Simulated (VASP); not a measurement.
SnO: single point with LDA

SnO, a slab with vacuum:

```
Sn O
1.0
     3.81370    0.00000    0.00000
     0.00000    3.81370    0.00000
     0.00000    0.00000   17.30050
Sn O
2 2
Cartesian
  1.9068 0.0000 7.5000
  0.0000 1.9068 9.7905
  0.0000 0.0000 8.6503
  1.9068 1.9068 8.6503
```

```json
{
 "Program": "VASP 6.6.1",
 "Task": "single point",
 "Functional": "LDA",
 "Potentials or basis": "VASP PAW LDA potentials, release 64 (Sn_d, O)",
 "Cutoff": "520 eV",
 "k mesh": "7 × 7 × 1",
 "Occupations": "fermi-dirac, width 0.02 eV",
 "Spin": "no spin polarisation"
}
```

```json
{
 "Largest force": "0.122 eV/Å",
 "Band gap on the k mesh": "2.73 eV (least direct gap 2.77 eV)"
}
```

Forces on the atoms (eV/Å):
```
Sn   0.000  0.000  0.016
Sn   0.000  0.000  0.122
O    0.000  0.000 -0.069
O    0.000  0.000 -0.069
```

Levels at points of the mesh, in eV from the valence-band top:
```csv
k point,band 18,band 19,band 20,band 21,band 22,band 23
"(0.00, 0.00, 0.00)",-2.01,-2.01,-0.04,2.73,2.98,5.46
```

Wall time 2 min on 1 thread of Intel Xeon 8481C, on a shared host, peak memory 0.28 GiB.

Caveat: there is no dipole correction, which matters where the two faces differ; spin-orbit coupling is left out, which moves the levels of the heavy elements.
